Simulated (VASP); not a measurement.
Set up this calculation in VASP 6.6.1, as the native input.

```
Task                   : single point
Functional             : PBEsol
Potentials or basis    : VASP PAW PBE potentials, release 64 (W_sv, S)
Cutoff                 : 500 eV
k mesh                 : 8 × 8 × 1
Occupations            : methfessel-paxton, width 0.1 eV
Spin                   : no spin polarisation
Dipole correction      : no
Further INCAR settings : ALGO = Normal; EDIFF = 1e-06; NBANDS = 35
```

The structure of WS2 lies in POSCAR:

```
WS2
1.0
    3.1401869543      0.0000000000      0.0000000000
   -1.5700934772      2.7194816765      0.0000000000
    0.0000000000      0.0000000000     23.3488758846
W S
2 4
Direct
    0.3333333333      0.6666666667      0.6373175400
    0.6666666667      0.3333333333      0.3626824600
    0.3333333333      0.6666666667      0.2968161100
    0.6666666667      0.3333333333      0.5714418300
    0.3333333333      0.6666666667      0.4285581700
    0.6666666667      0.3333333333      0.7031838900
```

These files were run (other wordings do the same):

INCAR

```
SYSTEM = WS2
PREC = Accurate
ENCUT = 500
EDIFF = 1E-6
ISMEAR = 1
SIGMA = 0.1
LREAL = .False.
LASPH = .True.
NELM = 120
ALGO = Normal
ISIF = 2
LWAVE = .False.
LCHARG = .False.
GGA = PS
NBANDS = 35
GGA_COMPAT = .False.
```

KPOINTS

```
Automatic mesh
0
Gamma
  8 8 1
  0 0 0
```

Potentials or basis: VASP PAW PBE potentials, release 64 (W_sv, S).

The run is started by

```bash
$ cat potpaw_PBE.64/W_sv/POTCAR potpaw_PBE.64/S/POTCAR > POTCAR
$ mpirun -np 1 vasp_std > vasp.out
```

Results of the run:

```
Largest force          : 0.701 eV/Å
Band gap on the k mesh : 1.74 eV (least direct gap 2.35 eV)
```

Caveat: there is no dipole correction, which matters where the two faces differ; the PAW data sets were made with another functional, which shifts forces and pressure a little; spin-orbit coupling is left out, which moves the levels of the heavy elements.

Wall time 3.8 min on 1 thread of Intel Xeon 8481C, on a shared host, peak memory 0.32 GiB.
